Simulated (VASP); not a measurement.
# W2N (P-3m1) in VASP: single point with PBEsol

Aim: the single point of W2N with PBEsol.

All numbers are computed with VASP 6.6.1; they aren't measurements. Logs are shortened: lines on timing, memory, paths and dates and some standing lists are left out, and cuts for length are marked.

### 1 The cell of the first run

Symmetry: P-3m1, No. 164, trigonal system. Conventional cell: a = 2.801 Å, b = 2.801 Å, c = 17.489 Å, α = 90.00°, β = 90.00°, γ = 120.00°. W (site symmetry 3m) has 3 N at 2.08 Å and 7 W at 2.65 to 2.80 Å within 2.9 Å. Within 2.6 Å of W (site symmetry 3m) lie 1 N at 1.95 Å. Within 2.9 Å of W (site symmetry 3m) lie 3 N at 2.17 Å and 7 W at 2.72 to 2.80 Å. N (site symmetry -3m) has 6 W at 2.17 Å and 6 N at 2.80 Å within 2.9 Å. Within 2.6 Å of N (site symmetry 3m) lie 4 W at 1.95 to 2.08 Å.

### 2 Single point, PBEsol

The input, INCAR:

```
  PREC = Accurate
  ENCUT = 600
  EDIFF = 1E-6
  ISMEAR = 0
  SIGMA = 0.1
  LREAL = False
  LASPH = True
  NELM = 120
  ALGO = Normal
  ISIF = 2
  LWAVE = False
  LCHARG = False
  GGA = PS
  NBANDS = 60
  GGA_COMPAT = False
```

The input, KPOINTS:

```
regular mesh
0
Gamma
  15 15 2
```

The input, POSCAR:

```
W2N
1.0
    2.8010314387      0.0000000000      0.0000000000
   -1.4005157194      2.4257643828      0.0000000000
    0.0000000000      0.0000000000     17.4892085454
W N
6 3
Direct
    0.0000000000      0.0000000000      0.0758140313
    0.0000000000      0.0000000000      0.9241859687
    0.3333333333      0.6666666667      0.2620636429
    0.6666666667      0.3333333333      0.7379363571
    0.3333333333      0.6666666667      0.4175613375
    0.6666666667      0.3333333333      0.5824386625
    0.0000000000      0.0000000000      0.5000000000
    0.3333333333      0.6666666667      0.1505324067
    0.6666666667      0.3333333333      0.8494675933
```

Potentials or basis: VASP PAW PBE potentials, release 64 (W_sv, N).

Started as:

```bash
cat potpaw_PBE.64/W_sv/POTCAR potpaw_PBE.64/N/POTCAR > POTCAR
mpirun -np 1 vasp_std > vasp.out
```

OUTCAR:

```text
PREC = Accurate
   ENCUT = 600
   EDIFF = 1E-6
   ISMEAR = 0
   LREAL = False
   LASPH = True
   NELM = 120
   ISIF = 2
   GGA = PS

 ion  position               nearest neighbor table
   1  0.000  0.000  0.076-   8 2.08   8 2.08   8 2.08   2 2.65
   2  0.000  0.000  0.924-   9 2.08   9 2.08   9 2.08   1 2.65
   3  0.333  0.667  0.262-   8 1.95   5 2.72
   4  0.667  0.333  0.738-   9 1.95   6 2.72
   5  0.333  0.667  0.418-   7 2.17   7 2.17   7 2.17   3 2.72   6 3.31   6 3.31   6 3.31
   6  0.667  0.333  0.582-   7 2.17   7 2.17   7 2.17   4 2.72   5 3.31   5 3.31   5 3.31
   7  0.000  0.000  0.500-   5 2.17   6 2.17   6 2.17   5 2.17   6 2.17   5 2.17
   8  0.333  0.667  0.151-   3 1.95   1 2.08   1 2.08   1 2.08
   9  0.667  0.333  0.849-   4 1.95   2 2.08   2 2.08   2 2.08

  LATTYP: Found a hexagonal cell.
 ALAT       =     2.8010314387
 C/A-ratio  =     6.2438458576

  Lattice vectors:

 A1 = (   2.8010314387,   0.0000000000,   0.0000000000)
 A2 = (  -1.4005157194,   2.4257643828,   0.0000000000)
 A3 = (   0.0000000000,   0.0000000000,  17.4892085454)

Analysis of symmetry for initial positions (statically):
=====================================================================
 Subroutine PRICEL returns:
 Original cell was already a primitive cell.

 Routine SETGRP: Setting up the symmetry group for a
 hexagonal supercell.

 Subroutine GETGRP returns: Found 12 space group operations
 (whereof 12 operations were pure point group operations)
 out of a pool of 24 trial point group operations.

The static configuration has the point symmetry D_3d.

Analysis of symmetry for dynamics (positions and initial velocities):
=====================================================================
 Subroutine PRICEL returns:
 Original cell was already a primitive cell.

 Routine SETGRP: Setting up the symmetry group for a
 hexagonal supercell.

 Subroutine GETGRP returns: Found 12 space group operations
 (whereof 12 operations were pure point group operations)
 out of a pool of 24 trial point group operations.

The dynamic configuration has the point symmetry D_3d.

 Subroutine INISYM returns: Found 12 space group operations
 (whereof 12 operations are pure point group operations),
 and found     1 'primitive' translations
[... 106 lines left out ...]
   LASPH  =      T    aspherical Exc in radial PAW
   ENCUT  =  600.0 eV  44.10 Ry    6.64 a.u.   5.59  5.59 34.93*2*pi/ulx,y,z
   NELM   =    120;   NELMIN=  2; NELMDL= -5     # of ELM steps
   EDIFF  = 0.1E-05   stopping-criterion for ELM
   LREAL  =      F    real-space projection
   EDIFFG = 0.1E-04   stopping-criterion for IOM
   NSW    =      0    number of steps for IOM
   IBRION =     -1    ionic relax: 0-MD 1-quasi-New 2-CG
   NFREE  =      0    steps in history (QN), initial steepest desc. (CG)
   ISIF   =      2    stress and relaxation
   ISYM   =      2    0-nonsym 1-usesym 2-fastsym
   POTIM  = 0.5000    time-step for ionic-motion
   TEBEG  =    0.0;   TEEND  =   0.0 temperature during run
   PSTRESS=    0.0 pullay stress
   NELECT =      99.0000    total number of electrons
   NUPDOWN=      -1.0000    fix difference up-down
   EMIN   =  10.00;   EMAX   =-10.00  energy-range for DOS
   EFERMI =   0.00;   METHOD = LEGACY
   ISMEAR =     0;   SIGMA  =   0.10  broadening in eV -4-tet -1-fermi 0-gaus
   EFERMI_NEDOS =   21; number of points for ismear=-14 and -15
   IALGO  =     38    algorithm
   IMIX   =      4    mixing-type and parameters
     AMIX     =   0.40;   BMIX     =  1.00
     AMIX_MAG =   1.60;   BMIX_MAG =  1.00
  volume/ion in A,a.u.               =      13.20        89.10
  Fermi-wavevector in a.u.,A,eV,Ry     =   1.540426  2.910984 32.285452  2.372914
  Thomas-Fermi vector in A             =   2.646515
   LORBIT       =      0    0 simple, 1 ext, 2 COOP (PROOUT), +10 PAW based schemes
   GGA     = PS    functional components
   LHFCALC =     F    Hartree Fock is set to
   AEXX    =    0.0000 exact exchange contribution
   IVDW    =     0    specifies the selected vdW correction
   LEPSILON=     F    determine dielectric tensor
   LRPA    =     F    only Hartree local field effects (RPA)
 non-spin polarized calculation
 Gauss-broadening in eV      SIGMA  =   0.10
  energy-cutoff  :      600.00
  volume of cell :      118.83
 maximum number of plane-waves:      4029
 NGX is ok and might be reduce to    24

 number of electron      99.0000009 magnetization

 Free energy of the ion-electron system (eV)
  ---------------------------------------------------
  ext. energy  EPLUGINS =         0.00000000
  ---------------------------------------------------
  free energy    TOTEN  =      -104.66913107 eV

  energy without entropy =     -104.64240271  energy(sigma->0) =     -104.65576689

 E-fermi :  10.1632     XC(G=0): -13.3428

 val. band max:       10.1600816605   @ k =   0.0667   0.0667   0.5000
 cond. band min:      10.1758144584   @ k =   0.2667   0.2667   0.5000
 fundamental gap:      0.0157327979
 Fermi energy:        10.1631979566

 k-point     1 :       0.0000    0.0000    0.0000
  band No.  band energies     occupation
      1     -64.1946      2.00000
      2     -64.1863      2.00000
      3     -64.0394      2.00000
      4     -64.0345      2.00000
      5     -64.0343      2.00000
      6     -63.9955      2.00000
[... 1501 lines left out ...]
     59      14.0093      0.00000
     60      14.0499      0.00000

 [... further k-points ...]
[... 5 lines left out ...]
  --------------------------------------------------------------------------------------
  -------------------------------------------------------------------------------------
  Total        0.6642234      0.6642234      0.9785002     -0.0000000     -0.0000000      0.0000000
  in kB        8.9554617      8.9554617     13.1927319     -0.0000000     -0.0000000      0.0000000
  external PRESSURE =      10.3678851 kB  Pullay stress =       0.0000000 kB

 VOLUME and BASIS-vectors are now :
 -----------------------------------------------------------------------------
  energy-cutoff  :      600.00
  volume of cell :      118.83
      direct lattice vectors                 reciprocal lattice vectors
     2.801031439  0.000000000  0.000000000     0.357011345  0.206120596  0.000000000
    -1.400515719  2.425764383  0.000000000     0.000000000  0.412241192  0.000000000
     0.000000000  0.000000000 17.489208545     0.000000000  0.000000000  0.057178116

 POSITION                                       TOTAL-FORCE (eV/Angst)
 -----------------------------------------------------------------------------------
      0.00000      0.00000      1.32593         0.000000      0.000000     -0.086685
      0.00000      0.00000     16.16328         0.000000     -0.000000      0.086685
     -0.00000      1.61718      4.58329         0.000000      0.000000      0.078343
      1.40052      0.80859     12.90592         0.000000     -0.000000     -0.078343
     -0.00000      1.61718      7.30282        -0.000000     -0.000000     -0.083540
      1.40052      0.80859     10.18639         0.000000      0.000000      0.083540
      0.00000      0.00000      8.74460        -0.000000      0.000000      0.000000
     -0.00000      1.61718      2.63269        -0.000000      0.000000      0.024809
      1.40052      0.80859     14.85652        -0.000000      0.000000     -0.024809
 -----------------------------------------------------------------------------------
    total drift:                               -0.000000      0.000000      0.000000

  FREE ENERGIE OF THE ION-ELECTRON SYSTEM (eV)
  ---------------------------------------------------
  free  energy   TOTEN  =      -104.6691310695 eV

  energy  without entropy=     -104.6424027141  energy(sigma->0) =     -104.65576689
```

stdout:

```text
POSCAR found type information on POSCAR W N
 POSCAR found :  2 types and       9 ions
 scaLAPACK will be used
 -----------------------------------------------------------------------------
|                                                                             |
|                                                                             |
|     You enforced a specific xc type in the INCAR file but a different       |
|     I HOPE YOU KNOW WHAT YOU ARE DOING!                                     |
|                                                                             |
 -----------------------------------------------------------------------------

 LDA part: xc-table for (Slater+PW92), standard interpolation
 POSCAR, INCAR and KPOINTS ok, starting setup
 FFT: planning ... GRIDC
 FFT: planning ... GRID_SOFT
 FFT: planning ... GRID
 WAVECAR not read
 entering main loop
```

It took 21 min on 1 thread of Oxide Virtual Turin-like, shared host; peak memory 0.46 GiB.

What came out:

| Item | Value |
| --- | --- |
| Free energy | -104.6691 eV |
| Pressure | 1.0 GPa |
| Largest force | 0.087 eV/Å |
| Band gap on the k mesh | zero (an odd number of electrons rules out a gap without spin polarisation) |

Forces in eV/Å, atoms in the order of the input:
```
W    0.000  0.000 -0.087
W    0.000  0.000  0.087
W    0.000  0.000  0.078
W    0.000  0.000 -0.078
W    0.000  0.000 -0.084
W    0.000  0.000  0.084
N    0.000  0.000  0.000
N    0.000  0.000  0.025
N    0.000  0.000 -0.025
```

Levels at points of the mesh, in eV from the Fermi level:
```
           k point  band 47  band 48  band 49  band 50  band 51  band 52  band 53  band 54
(0.00, 0.00, 0.00)    -0.72    -0.42    -0.42    -0.36    -0.36     0.44     0.44     0.45
(0.00, 0.00, 0.50)    -0.83    -0.42    -0.42    -0.37    -0.37     0.43     0.43     0.45
```

Caveat: the PAW data sets were made with another functional, which shifts forces and pressure a little; spin-orbit coupling is left out, which moves the levels of the heavy elements.
